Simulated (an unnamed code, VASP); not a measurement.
# Two plane-wave programs on SiO2

File POSCAR:

```
SiO2
1.0
    4.8211541080      0.0000000000      0.0000000000
   -2.4105770540      4.1752419331      0.0000000000
    0.0000000000      0.0000000000      5.3066553434
Si O
3 6
Direct
    0.5404149663      0.5404149663      0.0000000000
    0.0000000000      0.4595850337      0.6666666667
    0.4595850337      0.0000000000      0.3333333333
    0.2838300927      0.4081681949      0.7723974180
    0.5918318051      0.8756618978      0.1057307513
    0.1243381022      0.7161699073      0.4390640847
    0.4081681949      0.2838300927      0.2276025820
    0.7161699073      0.1243381022      0.5609359153
    0.8756618978      0.5918318051      0.8942692487
```

The input INCAR.step1:

```
SYSTEM = SiO2
ALGO = Normal ; EDIFF = 1E-5
ENCUT = 660 ; GGA = PE
GGA_COMPAT = .FALSE. ; ISMEAR = 0
LASPH = .TRUE. ; LCHARG = .FALSE.
LREAL = .FALSE. ; LWAVE = .TRUE.
NBANDS = 34 ; NELM = 120
PREC = Accurate ; SIGMA = 0.01
```

Contents of INCAR.step2:

```
SYSTEM = SiO2
ALGO = Normal ; EDIFF = 1E-6
ENCUT = 660 ; GGA_COMPAT = .FALSE.
ISIF = 2 ; ISMEAR = 0
ISTART = 1 ; LASPH = .TRUE.
LCHARG = .FALSE. ; LMIXTAU = .TRUE.
LREAL = .FALSE. ; LWAVE = .FALSE.
METAGGA = R2SCAN ; NBANDS = 34
NELM = 120 ; PREC = Accurate
SIGMA = 0.01
```

File KPOINTS:

```
k-points
0
G
  6 6 6
  0 0 0
```

Input for the unnamed code:

```yaml
crystal:
  lattice:
    - [4.821154108, 0.0, 0.0]
    - [-2.410577054, 4.1752419331, 0.0]
    - [0.0, 0.0, 5.3066553434]
  atoms:
    - { symbol: Si, position: [0.5404149663, 0.5404149663, 0.0] }
    - { symbol: Si, position: [0.0, 0.4595850337, 0.6666666667] }
    - { symbol: Si, position: [0.4595850337, 0.0, 0.3333333333] }
    - { symbol: O, position: [0.2838300927, 0.4081681949, 0.772397418] }
    - { symbol: O, position: [0.5918318051, 0.8756618978, 0.1057307513] }
    - { symbol: O, position: [0.1243381022, 0.7161699073, 0.4390640847] }
    - { symbol: O, position: [0.4081681949, 0.2838300927, 0.227602582] }
    - { symbol: O, position: [0.7161699073, 0.1243381022, 0.5609359153] }
    - { symbol: O, position: [0.8756618978, 0.5918318051, 0.8942692487] }
kpoints:
  mp_grid: { grid: [6, 6, 6] }
  band_path:
    path:
      - [0.0, 0.0, 0.0]
      - [0.5, 0.0, 0.0]
      - [0.3333333333, 0.3333333333, 0.0]
      - [0.0, 0.0, 0.5]
      - [0.5, 0.0, 0.5]
      - [0.3333333333, 0.3333333333, 0.5]
      - [0.0, 0.0, 0.05]
    npoints: 1
hamiltonian:
  xc: r2scan
scf:
  occupations: { method: fixed }
  n_extra_bands: 6
output:
  forces: true
  stress: true
  eigenvalues: true
  write_density: true
  write_potential: true
  elf: true
  volumetric_format: npy
```

Change from the starting cell: hydrostatic strain -2.0%.

Alike in both runs: task single point; functional r2SCAN; k mesh 6 × 6 × 6; no spin polarisation.

|  | VASP | unnamed code |
| --- | --- | --- |
| version | VASP 6.6.1 | unnamed code |
| potentials or method | VASP PAW PBE potentials, release 64 (Si, O) | plane waves, PAW |
| plane-wave cutoff (eV) | 660 | 500 |
| occupations | gaussian, width 0.01 eV | fixed |
| valence electrons in the cell | 48 | 48 |

VASP gave:

| Property | Result |
| --- | --- |
| gap on the k mesh at the Fermi level (eV) | 6.83 |
| pressure (GPa) | 2.8 |
| traceless stress, the component that is largest in VASP (GPa) | 0.48 |
| rms of the force components (eV/Å) | 0.008 |

**Question.** Which values does the unnamed code return?

**Answer.** gap on the k mesh at the Fermi level (eV): 6.82; pressure (GPa): 2.8; traceless stress, the component that is largest in VASP (GPa): 0.45; rms of the force components (eV/Å): 0.000.

VASP's potentials were made for PBE, not for r2SCAN. Atom by atom the forces differ by 0.009 eV/Å (rms over components).

Cost of the runs:

|  | unnamed code | VASP |
| --- | --- | --- |
| wall time | 10 s | not given |
| run on | 2 threads | 1 core |
| processor | AMD EPYC 7R13 (Zen 3) | virtual AMD Turin |
| launch command | `dft run input.yaml --threads 2 --pin off --max-ram 29491MiB --backend cpu --events-out ev --progress --plain --runs-dir out` | `mpirun -np 1 vasp_std > vasp.out` |

Each run was timed once on a shared host, so it is rough. A time includes anything else that the run computed. The unnamed code was a development build. These times show the scale of the cost.
